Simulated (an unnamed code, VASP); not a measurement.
Mo in VASP and in the unnamed code

```xyz
5
Lattice="2.6943 0.0000 0.0000 -0.8981 2.5402 0.0000 0.0000 0.0000 24.7996" Properties=species:S:1:pos:R:3 pbc="T T T"
Mo    0.0000    0.0000    8.0000
Mo    0.8981    1.2701   10.1999
Mo    0.0000    0.0000   12.3998
Mo    0.8981    1.2701   14.5997
Mo    0.0000    0.0000   16.7996
```

Alike in both runs: task single point; functional LDA; k mesh 13 × 13 × 1; occupations fermi-dirac, width 0.05 eV; no spin polarisation.

|  | VASP | unnamed code |
| --- | --- | --- |
| version | VASP 6.6.1 | unnamed code |
| potentials or method | VASP PAW LDA potentials, release 64 (Mo_sv) | PAW with the unnamed code's default frozen-core files, scalar-relativistic |
| plane-wave cutoff (eV) | 520 | 420 |
| valence electrons in the cell | 70 | 70 |

```tsv
	VASP	unnamed code	unnamed code less VASP
rms of the force components (eV/Å)	0.326	0.339	+0.0126
```

LDA's correlation is that of Perdew and Zunger in VASP and of Perdew and Wang (1992) in the unnamed code. Atom by atom the forces differ by 0.019 eV/Å (rms over components).

Run times:

|  | VASP | unnamed code |
| --- | --- | --- |
| wall time | not given | 26 s |
| run on | 1 core | 2 threads |
| processor | Intel Xeon 8259CL | Arm Neoverse V1 |
| launch command | `mpirun -np 1 vasp_std > vasp.out` | `dft run input.yaml --threads 2 --pin off --max-ram 4096MiB --backend cpu --events-out ev --progress --plain --runs-dir out` |

Each run was timed once on a shared host, so it is rough. A run may also have computed things that aren't shown. The unnamed code was a development build. These times show the scale of the cost.
